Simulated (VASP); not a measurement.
## Fe: single point with LDA

Fe:

```xyz
2
Lattice="2.3470 0.0000 0.0000 -1.1735 2.0326 0.0000 0.0000 0.0000 3.7970" Properties=species:S:1:pos:R:3 pbc="T T T"
Fe    0.0000    1.3550    0.9493
Fe    1.1735    0.6775    2.8478
```

This isn't the form of Fe at room conditions, which is bcc.

- Program: VASP 6.6.1
- Task: single point
- Functional: LDA
- Potentials or basis: VASP PAW LDA potentials, release 64 (Fe)
- Cutoff: 600 eV
- k mesh: 6 × 6 × 4, shifted
- Occupations: methfessel-paxton, width 0.01 eV
- Spin: no spin polarisation
- Dipole correction: no
- Further INCAR settings: ALGO = Normal; EDIFF = 1e-06; NBANDS = 15; ISYM = 0

- Pressure: 19.6 GPa
- Band gap on the k mesh: zero (bands 8 and 9 overlap by 1.74 eV)

Stress tensor (GPa, compression positive):
```
23.54  0.00  0.00
 0.00 23.54  0.00
 0.00  0.00 11.67
```

Levels at points of the mesh, in eV from the Fermi level:
```tsv
k point	band 5	band 6	band 7	band 8	band 9	band 10	band 11	band 12
(0.08, 0.08, 0.12)	-1.81	-1.65	-1.51	-1.17	-0.85	-0.74	0.94	3.24
```

It took 67 s on 1 thread of AMD EPYC 7R43 64-Core Processor (Zen 3), on a shared host, peak memory 0.13 GiB.

Caveat: the k points lie up to 0.52 Å⁻¹ apart, too coarse for converged energies and pressures of a metal; the run has no spin polarisation. Spin polarisation is off, so any magnetic state and its effect on volume and gap are missing.
